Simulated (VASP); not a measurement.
GdO:

```
CELL_PARAMETERS angstrom
3.03252 0.00000 0.00000
0.00000 3.03252 0.00000
0.00000 0.00000 3.03252
ATOMIC_POSITIONS crystal
Gd 0.00000 0.00000 0.00000
O 0.50000 0.50000 0.50000
```

Base run:

```yaml
Program: VASP 6.6.1
Functional: PBE
Potentials_or_basis: VASP PAW PBE potentials, release 64 (Gd, O)
Cutoff: 600 eV
k_mesh: 6 × 6 × 6
Occupations: gaussian, width 0.05 eV
Spin: collinear spin, ferromagnetic start
Starting_moments: "[7.89, 0.0] μB"
Hubbard_terms: Gd f U = 6.0 eV
```

Its results: pressure -0.2 GPa; net moment 7.54 μB per cell; site moments Gd +7.14; O -0.05 μB.

The run is repeated on the same cell with these changes: k mesh from 6 × 6 × 6 to 5 × 5 × 5; moments at the start from [7.89, 0.0] to [0.5, 0.0]. What comes out?

Pressure -0.9 GPa; net moment 7.09 μB per cell; site moments Gd +6.89; O -0.04 μB.

Caveats: some runs use coarse meshes; a cell with one magnetic atom can't hold antiferromagnetic order, which such compounds often take.

Of two timed runs behind this (PBE+U single point; inputs of 2 atoms), the shorter took 18 s of wall time and the longer 40 s, on one MPI rank of Intel Xeon (Emerald Rapids) or Intel Xeon 8481C. Launch command: `mpirun -np 1 vasp_std > vasp.out`. The hosts were shared, so the times are rough.
